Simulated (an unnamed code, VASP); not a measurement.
SnO2: VASP beside the unnamed code

Contents of INCAR:

```
SYSTEM = SnO2
PREC = Accurate
ENCUT = 520
EDIFF = 1E-6
ISMEAR = 0
SIGMA = 0.05
LREAL = .FALSE.
LASPH = .TRUE.
NELM = 80
ALGO = Normal
ISIF = 2
LWAVE = .FALSE.
LCHARG = .FALSE.
GGA = PE
NBANDS = 35
```

KPOINTS

```
regular mesh
0
G
  10 10 10
  0 0 0
```

File POSCAR:

```
SnO2
1.0
   -2.0262505044      2.0262505044      5.1806864801
    2.0262505044     -2.0262505044      5.1806864801
    2.0262505044      2.0262505044     -5.1806864801
Sn O
2 4
Direct
    0.7500000000      0.2500000000      0.5000000000
    0.0000000000      0.0000000000      0.0000000000
    0.7094470195      0.8542218139     -0.1447747943
    0.9524019562      0.4524019562      0.5000000000
    0.2024019562      0.2024019562      0.0000000000
    0.5475980438      0.0475980438      0.5000000000
```

Input for the unnamed code:

```yaml
crystal:
  lattice:
    - [-2.0262505044, 2.0262505044, 5.1806864801]
    - [2.0262505044, -2.0262505044, 5.1806864801]
    - [2.0262505044, 2.0262505044, -5.1806864801]
  atoms:
    - { symbol: Sn, position: [0.75, 0.25, 0.5] }
    - { symbol: Sn, position: [0.0, 0.0, 0.0] }
    - { symbol: O, position: [0.7094470195, 0.8542218139, -0.1447747943] }
    - { symbol: O, position: [0.9524019562, 0.4524019562, 0.5] }
    - { symbol: O, position: [0.2024019562, 0.2024019562, 0.0] }
    - { symbol: O, position: [0.5475980438, 0.0475980438, 0.5] }
basis:
  ecutwfc: 420
kpoints:
  mp_grid: { grid: [10, 10, 10] }
hamiltonian:
  xc: pbe
  pseudopotentials: { kind: paw, paw: { folder: soft_1 } }
scf:
  occupations: { method: gaussian, width: 0.05 }
output:
  forces: true
  stress: true
  eigenvalues: true
```

Alike in both runs: task single point; functional PBE; k mesh 10 × 10 × 10; occupations gaussian, width 0.05 eV; no spin polarisation.

|  | VASP | unnamed code |
| --- | --- | --- |
| version | VASP 6.6.1 | unnamed code |
| potentials or method | VASP PAW PBE potentials, release 64 (Sn_d, O) | scalar-relativistic, plane waves, PAW |
| plane-wave cutoff (eV) | 520 | 420 |
| valence electrons in the cell | 52 | 52 |

The unnamed code gave:

| Quantity | Value |
| --- | --- |
| gap on the k mesh at the Fermi level (eV) | 0.59 |
| least direct gap on the mesh (eV) | 1.16 |
| pressure (GPa) | 20.6 |
| traceless stress, the component that is largest in VASP (GPa) | 24.06 |
| rms of the force components (eV/Å) | 6.240 |

Question: Which values does VASP return?

Answer: gap on the k mesh at the Fermi level (eV): 0.56; least direct gap on the mesh (eV): 1.13; pressure (GPa): 20.2; traceless stress, the component that is largest in VASP (GPa): 22.88; rms of the force components (eV/Å): 5.968.

Atom by atom the forces differ by 0.280 eV/Å (rms over components).

How long it took:

|  | VASP | unnamed code |
| --- | --- | --- |
| wall time | not given | 93 s |
| run on | 1 core | 2 threads |
| processor | Intel Xeon Platinum 8488C (Sapphire Rapids) | Arm Neoverse N1 |
| launch command | `mpirun -np 1 vasp_std > vasp.out` | `dft run input.yaml --threads 2 --pin off --max-ram 4096MiB --backend cpu --events-out ev --progress --plain --runs-dir out` |

Each time is that of a single run on a shared host, so it is rough. A run may also have computed things that aren't shown. The unnamed code was a development build.
